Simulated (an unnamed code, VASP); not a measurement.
One calculation of ScAl3N4, two programs

```
CELL_PARAMETERS angstrom
-3.22689 0.00000 0.00000
0.00000 5.62976 0.00022
1.61344 -2.81508 -5.09375
ATOMIC_POSITIONS crystal
Sc 0.00484 0.33508 0.00969
Al 0.50033 0.83678 0.00066
Al 0.75334 0.41674 0.50667
Al 0.24569 0.91637 0.49137
N 0.80007 0.13065 0.60014
N 0.30648 0.64327 0.61296
N 0.56785 0.21410 0.13569
N 0.05741 0.74300 0.11481
```

Alike in both runs: functional PBE; k mesh 6 × 6 × 6; occupations gaussian, width 0.1 eV; no spin polarisation.

The unnamed code relaxed the structure, and its values are those at the end. VASP's run is a single point on that final structure, the one shown.

|  | VASP | unnamed code |
| --- | --- | --- |
| version | VASP 6.6.1 | unnamed code |
| potentials or method | VASP PAW PBE potentials, release 64 (Sc_sv, Al, N) | scalar-relativistic, plane waves, PAW |
| plane-wave cutoff (eV) | 600 | 420 |
| valence electrons in the cell | 40 | 40 |

VASP gave:

| Property | Result |
| --- | --- |
| gap on the k mesh at the Fermi level (eV) | 3.59 |
| least direct gap on the mesh (eV) | 3.70 |
| pressure (GPa) | 0.1 |
| rms of the force components (eV/Å) | 0.026 |

Task: Which values does the unnamed code return?

Result: gap on the k mesh at the Fermi level (eV): 3.58; least direct gap on the mesh (eV): 3.69; pressure (GPa): 0.1; rms of the force components (eV/Å): 0.005.

With one functional, cell and mesh, what is left measures potentials, basis and numerics.

Run times:

|  | unnamed code | VASP |
| --- | --- | --- |
| wall time | 8 s | not given |
| run on | 8 threads | 1 core |
| processor | Intel Xeon 6975P-C (Granite Rapids) | virtual AMD Turin |
| launch command | `dft run input.yaml --threads 8 --pin off --max-ram 18432MiB --backend cpu --events-out ev --progress --plain --runs-dir out` | `mpirun -np 1 vasp_std > vasp.out` |

Each run was timed once on a host shared with other jobs, which can slow it. The unnamed code's time covers its whole relaxation, of 6 steps. The unnamed code was a development build. These times show the scale of the cost.
